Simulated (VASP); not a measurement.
Mg2SO:

```
CELL_PARAMETERS angstrom
3.43674 0.00000 0.00000
-1.71837 2.97631 0.00000
0.00000 0.00000 5.92297
ATOMIC_POSITIONS crystal
O 0.66667 0.33333 0.99981
S 0.33333 0.66667 0.48707
Mg 0.66667 0.33333 0.67528
Mg 0.33333 0.66667 0.08784
```

This cell differs from its parent crystal: biaxial xy strain -5.2%.

Base run:

- Program: VASP 6.6.1
- Functional: HSE06
- Potentials or basis: VASP PAW PBE potentials, release 64 (O, S, Mg)
- Cutoff: 520 eV
- k mesh: 6 × 6 × 4
- Occupations: gaussian, width 0.01 eV
- Spin: no spin polarisation

Its results: band gap on the k mesh 2.21 eV, direct; pressure 9.6 GPa; largest force 0.019 eV/Å.

**Question.** The run is repeated on the same cell with these changes: functional from HSE06 to r2SCAN; k mesh from 6 × 6 × 4 to 12 × 12 × 4. What comes out?

**Answer.** Band gap on the k mesh 1.68 eV, direct; pressure 9.5 GPa; largest force 0.013 eV/Å.

Several settings changed at once, so the effect can't be laid on one alone.

Caveats: the PAW data sets were made with another functional, which shifts forces and pressure a little.

A k mesh can miss the band edges.

Wall-clock times with 4 atoms in the input: r2SCAN single point, 3 min; HSE06 single point, 27 min. They ran on one MPI rank of AMD EPYC 9R45 (Zen 5). Launch command: `mpirun -np 1 vasp_std > vasp.out`. The times give a sense of scale, and aren't a controlled comparison. The hosts were shared with other jobs.
